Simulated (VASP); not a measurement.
# Os (P6_3/mmc) in VASP: a series of runs, part 2 of 3

VASP 6.6.1.

**3. Single point, PBEsol (equal xx and yy strain of +2 %)**

INCAR reads:

```
SYSTEM = Os
ALGO = Normal
EDIFF = 1E-6
ENCUT = 600
GGA = PS
GGA_COMPAT = .False.
ISIF = 2
ISMEAR = -1
LASPH = .True.
LCHARG = .True.
LELF = .True.
LREAL = .False.
LVHAR = .True.
LWAVE = .False.
NBANDS = 15
NELM = 120
PREC = Accurate
SIGMA = 0.05
```

KPOINTS reads:

```
k-points
0
Gamma
  15 15 9
  0 0 0
```

POSCAR reads:

```
Os
1.0
    2.7887819750      0.0000000000      0.0000000000
   -1.3943909876      2.4151560360      0.0000000000
    0.0000000000      0.0000000000      4.3197000000
Os
2
Direct
    0.3333333333      0.6666666667      0.2500000000
    0.6666666667      0.3333333333      0.7500000000
```

Potentials or basis: VASP PAW PBE potentials, release 64 (Os).

Launch:

```bash
> cat potpaw_PBE.64/Os/POTCAR > POTCAR
> mpirun -np 1 vasp_std > vasp.out
```

OUTCAR:

```text
SYSTEM = Os
   EDIFF = 1E-6
   ENCUT = 600
   GGA = PS
   ISIF = 2
   ISMEAR = -1
   LASPH = .True.
   LREAL = .False.
   NELM = 120
   PREC = Accurate

 ion  position               nearest neighbor table
   1  0.333  0.667  0.250-   2 2.69   2 2.69   2 2.69   2 2.69   2 2.69   2 2.69
   2  0.667  0.333  0.750-   1 2.69   1 2.69   1 2.69   1 2.69   1 2.69   1 2.69

  LATTYP: Found a hexagonal cell.
 ALAT       =     2.7887819750
 C/A-ratio  =     1.5489557946

  Lattice vectors:

 A1 = (   2.7887819750,   0.0000000000,   0.0000000000)
 A2 = (  -1.3943909876,   2.4151560360,   0.0000000000)
 A3 = (   0.0000000000,   0.0000000000,   4.3197000000)

Analysis of symmetry for initial positions (statically):
=====================================================================
 Subroutine PRICEL returns:
 Original cell was already a primitive cell.

 Routine SETGRP: Setting up the symmetry group for a
 hexagonal supercell.

 Subroutine GETGRP returns: Found 24 space group operations
 (whereof 12 operations were pure point group operations)
 out of a pool of 24 trial point group operations.

The static configuration has the point symmetry D_3d.
 The point group associated with its full space group is D_6h.

Analysis of symmetry for dynamics (positions and initial velocities):
=====================================================================
 Subroutine PRICEL returns:
 Original cell was already a primitive cell.

 Routine SETGRP: Setting up the symmetry group for a
 hexagonal supercell.

 Subroutine GETGRP returns: Found 24 space group operations
 (whereof 12 operations were pure point group operations)
 out of a pool of 24 trial point group operations.

The dynamic configuration has the point symmetry D_3d.
 The point group associated with its full space group is D_6h.

 Subroutine INISYM returns: Found 24 space group operations
 (whereof 12 operations are pure point group operations),
 and found     1 'primitive' translations

----------------------------------------------------------------------------------------

                                     Primitive cell

  volume of cell :      29.0947

  direct lattice vectors                    reciprocal lattice vectors
     2.788781975  0.000000000  0.000000000     0.358579483  0.207025961  0.000000000
    -1.394390988  2.415156036  0.000000000     0.000000000  0.414051923  0.000000000
     0.000000000  0.000000000  4.319700000     0.000000000  0.000000000  0.231497558

  length of vectors
     2.788781975  2.788781975  4.319700000     0.414051923  0.414051923  0.231497558

  position of ions in fractional coordinates (direct lattice)
     0.333333333  0.666666667  0.250000000
     0.666666667  0.333333333  0.750000000

  ion indices of the primitive-cell ions
   primitive index   ion index
                 1           1
                 2           2

----------------------------------------------------------------------------------------

 KPOINTS: k-points

Automatic generation of k-mesh.
 Grid dimensions read from file:
 generate k-points for:   15   15    9

[... 25 lines left out ...]
  0.333333 -0.000000  0.000000      6.000000
[... 16 lines left out ...]
  0.333333  0.200000  0.000000     12.000000
  0.400000  0.200000  0.000000      6.000000
 [... further k-points ...]
   k-points           NKPTS =    135   k-points in BZ     NKDIM =    135   number of bands    NBANDS=     15
   number of dos      NEDOS =    301   number of ions     NIONS =      2
   total plane-waves  NPLWV =  20736
   dimension x,y,z NGX =    24 NGY =   24 NGZ =   36
   dimension x,y,z NGXF=    48 NGYF=   48 NGZF=   72
   ions per type =               2
   NGX,Y,Z   is equivalent  to a cutoff of  14.31, 14.31, 13.85 a.u.
   NGXF,Y,Z  is equivalent  to a cutoff of  28.61, 28.61, 27.71 a.u.
 SYSTEM =  Os
   PREC   = accura    normal or accurate (medium, high low for compatibility)
   ISTART =      0    job   : 0-new  1-cont  2-samecut
   ICHARG =      2    charge: 1-file 2-atom 10-const
   ISPIN  =      1    spin polarized calculation?
   LNONCOLLINEAR =      F non collinear calculations
   LSORBIT =      F    spin-orbit coupling
   LASPH  =      T    aspherical Exc in radial PAW
   ENCUT  =  600.0 eV  44.10 Ry    6.64 a.u.   5.57  5.57  8.63*2*pi/ulx,y,z
   NELM   =    120;   NELMIN=  2; NELMDL= -5     # of ELM steps
   EDIFF  = 0.1E-05   stopping-criterion for ELM
   LREAL  =      F    real-space projection
   EDIFFG = 0.1E-04   stopping-criterion for IOM
   NSW    =      0    number of steps for IOM
   IBRION =     -1    ionic relax: 0-MD 1-quasi-New 2-CG
   NFREE  =      0    steps in history (QN), initial steepest desc. (CG)
   ISIF   =      2    stress and relaxation
   ISYM   =      2    0-nonsym 1-usesym 2-fastsym
   POTIM  = 0.5000    time-step for ionic-motion
   TEBEG  =    0.0;   TEEND  =   0.0 temperature during run
   PSTRESS=    0.0 pullay stress
   NELECT =      16.0000    total number of electrons
   NUPDOWN=      -1.0000    fix difference up-down
   EMIN   =  10.00;   EMAX   =-10.00  energy-range for DOS
   EFERMI =   0.00;   METHOD = LEGACY
   ISMEAR =    -1;   SIGMA  =   0.05  broadening in eV -4-tet -1-fermi 0-gaus
   EFERMI_NEDOS =   21; number of points for ismear=-14 and -15
   IALGO  =     38    algorithm
   IMIX   =      4    mixing-type and parameters
     AMIX     =   0.40;   BMIX     =  1.00
     AMIX_MAG =   1.60;   BMIX_MAG =  1.00
  volume/ion in A,a.u.               =      14.55        98.17
  Fermi-wavevector in a.u.,A,eV,Ry     =   1.341252  2.534599 24.476294  1.798957
  Thomas-Fermi vector in A             =   2.469500
   LORBIT       =      0    0 simple, 1 ext, 2 COOP (PROOUT), +10 PAW based schemes
   GGA     = PS    functional components
   LHFCALC =     F    Hartree Fock is set to
   AEXX    =    0.0000 exact exchange contribution
   IVDW    =     0    specifies the selected vdW correction
   LEPSILON=     F    determine dielectric tensor
   LRPA    =     F    only Hartree local field effects (RPA)
 non-spin polarized calculation
  energy-cutoff  :      600.00
  volume of cell :       29.09
 maximum number of plane-waves:      1007
 NGX is ok and might be reduce to    24

 number of electron      15.9999999 magnetization

 Free energy of the ion-electron system (eV)
  ---------------------------------------------------
  ext. energy  EPLUGINS =         0.00000000
  ---------------------------------------------------
  free energy    TOTEN  =       -24.41082127 eV

  energy without entropy =      -24.40080787  energy(sigma->0) =      -24.40581457

 E-fermi :   8.7112     XC(G=0): -13.9293

 val. band max:        8.6946855801   @ k =   0.2667   0.1333   0.0000
 cond. band min:       8.7215449279   @ k =   0.1333  -0.0000   0.3333
 fundamental gap:      0.0268593477
 Fermi energy:         8.7112161126

 k-point     1 :       0.0000    0.0000    0.0000
  band No.  band energies     occupation
      1      -1.9158      2.00000
      2       1.2920      2.00000
      3       5.8014      2.00000
      4       5.8014      2.00000
      5       6.2825      2.00000
      6       6.6465      2.00000
      7       6.6465      2.00000
      8       7.0681      2.00000
      9       7.0681      2.00000
     10       8.9422      0.01953
     11      10.3107      0.00000
     12      10.3107      0.00000
     13      17.5512      0.00000
     14      22.6670      0.00000
[... 401 lines left out ...]
      2       2.8276      2.00000
      3       2.8753      2.00000
      4       4.8093      2.00000
      5       5.1889      2.00000
      6       6.0031      2.00000
      7       7.2692      2.00000
      8      10.1346      0.00000
      9      10.6505      0.00000
     10      11.0056      0.00000
     11      13.3336      0.00000
     12      13.9434      0.00000
     13      16.5909      0.00000
     14      19.6646      0.00000
     15      22.2375      0.00000

 [... further k-points ...]

------------------------ aborting loop because EDIFF is reached ----------------------------------------

  FORCE on cell =-STRESS in cart. coord.  units (eV):
  Direction    XX          YY          ZZ          XY          YZ          ZX
  --------------------------------------------------------------------------------------
  -------------------------------------------------------------------------------------
  Total       -3.7145939     -3.7145939     -1.9672671      0.0000000      0.0000000      0.0000000
  in kB     -204.5542826   -204.5542826   -108.3329503      0.0000000      0.0000000      0.0000000
  external PRESSURE =    -172.4805052 kB  Pullay stress =       0.0000000 kB

 VOLUME and BASIS-vectors are now :
 -----------------------------------------------------------------------------
  energy-cutoff  :      600.00
  volume of cell :       29.09
      direct lattice vectors                 reciprocal lattice vectors
     2.788781975  0.000000000  0.000000000     0.358579483  0.207025961  0.000000000
    -1.394390988  2.415156036  0.000000000     0.000000000  0.414051923  0.000000000
     0.000000000  0.000000000  4.319700000     0.000000000  0.000000000  0.231497558

 POSITION                                       TOTAL-FORCE (eV/Angst)
 -----------------------------------------------------------------------------------
     -0.00000      1.61010      1.07993        -0.000000     -0.000000      0.000000
      1.39439      0.80505      3.23977         0.000000      0.000000      0.000000
 -----------------------------------------------------------------------------------
    total drift:                               -0.000000      0.000000     -0.000000

  FREE ENERGIE OF THE ION-ELECTRON SYSTEM (eV)
  ---------------------------------------------------
  free  energy   TOTEN  =       -24.4108212674 eV

  energy  without entropy=      -24.4008078694  energy(sigma->0) =      -24.40581457
```

OSZICAR:

```text
N       E                     dE             d eps       ncg     rms          rms(c)
DAV:   1     0.110816406481E+03    0.11082E+03   -0.80648E+03  4050   0.115E+03
DAV:   2    -0.202509799135E+02   -0.13107E+03   -0.11371E+03  4078   0.338E+02
DAV:   3    -0.259710111015E+02   -0.57200E+01   -0.54529E+01  5464   0.622E+01
DAV:   4    -0.260265682126E+02   -0.55557E-01   -0.55431E-01  4379   0.634E+00
DAV:   5    -0.260268606565E+02   -0.29244E-03   -0.29243E-03  5548   0.429E-01    0.220E+01
DAV:   6    -0.247520227142E+02    0.12748E+01   -0.11822E+00  5121   0.935E+00    0.934E+00
DAV:   7    -0.244203069371E+02    0.33172E+00   -0.69046E-01  5205   0.701E+00    0.481E-01
DAV:   8    -0.244139134932E+02    0.63934E-02   -0.66875E-03  4176   0.602E-01    0.307E-01
DAV:   9    -0.244108215371E+02    0.30920E-02   -0.14930E-03  4890   0.400E-01    0.549E-02
DAV:  10    -0.244108398335E+02   -0.18296E-04   -0.58776E-05  5191   0.685E-02    0.145E-02
DAV:  11    -0.244108220433E+02    0.17790E-04   -0.39346E-06  4631   0.195E-02    0.164E-03
DAV:  12    -0.244108212674E+02    0.77597E-06   -0.14315E-07  2781   0.428E-03
   1 F= -.24410821E+02 E0= -.24405815E+02  d E =-.100134E-01
```

Run time: 41 s. Hardware: 1 thread of Intel Xeon 8481C, shared host; peak memory 0.2 GiB.

What came out:

```yaml
Free_energy: -24.4108 eV
Pressure: -17.2 GPa
Band_gap_on_the_k_mesh: zero (bands 8 and 9 overlap by 3.59 eV)
```

Stress tensor (GPa, compression positive):
```
-20.46   0.00   0.00
  0.00 -20.46   0.00
  0.00   0.00 -10.83
```

Caveat: the cell differs from its parent crystal (equal xx and yy strain of +2 %); the stress differs along the axes, from -20 to -11 GPa; the PAW data sets were made with another functional, which shifts forces and pressure a little; spin-orbit coupling is left out, which moves the levels of the heavy elements.

(Part 2 of 3 ends here.)

The gap in the log of VASP goes by the Fermi energy; the results here count the filled bands.